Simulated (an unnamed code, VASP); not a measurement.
Cd2H3 in VASP and in the unnamed code

```xyz
10
Lattice="3.0290 1.7488 4.5901 -3.0290 1.7488 4.5901 0.0000 -3.4976 4.5901" Properties=species:S:1:pos:R:3 pbc="T T T"
Cd    0.0000    0.0000   11.9366
Cd    0.0000    0.0000    8.7187
Cd    0.0000    0.0000    1.8336
Cd    0.0000    0.0000    5.0515
H    -0.2900   -1.7488    5.7376
H     1.6595    0.6233    5.7376
H    -1.3695    1.1255    5.7376
H     0.2900    1.7488    8.0326
H    -1.6595   -0.6233    8.0326
H     1.3695   -1.1255    8.0326
```

Alike in both runs: functional PBE; k mesh 12 × 12 × 12; occupations gaussian, width 0.1 eV; no spin polarisation.

The unnamed code relaxed the structure, and its values are those at the end. VASP's run is a single point on that final structure, the one shown.

```csv
,VASP,unnamed code
version,VASP 6.6.1,unnamed code
potentials or method,"VASP PAW PBE potentials, release 64 (Cd, H)","scalar-relativistic, plane waves, PAW"
plane-wave cutoff (eV),520,420
valence electrons in the cell,54,86
```

```tsv
	VASP	unnamed code	unnamed code less VASP
gap on the k mesh at the Fermi level (eV)	none	none	-
pressure (GPa)	0.2	0.0	-0.23
rms of the force components (eV/Å)	0.009	0.000	-0.0085
```

A gap of «none» marks a metal or a gap that the smearing closes. VASP's potentials hold 54 valence electrons a cell and the unnamed code's 86, so a difference there can come from the potentials and not from the codes.

Time and hardware:

- unnamed code: 72 s of wall time on 1 thread of an Intel Xeon 6975P-C (Granite Rapids), started by `dft run input.yaml --threads 1 --pin off --max-ram 2560MiB --backend cpu --events-out ev --progress --plain --runs-dir out`.

Each run was timed once on a host shared with other jobs, which can slow it. The unnamed code's time covers its whole relaxation, of 2 steps. The unnamed code was a development build. These times show the scale of the cost.
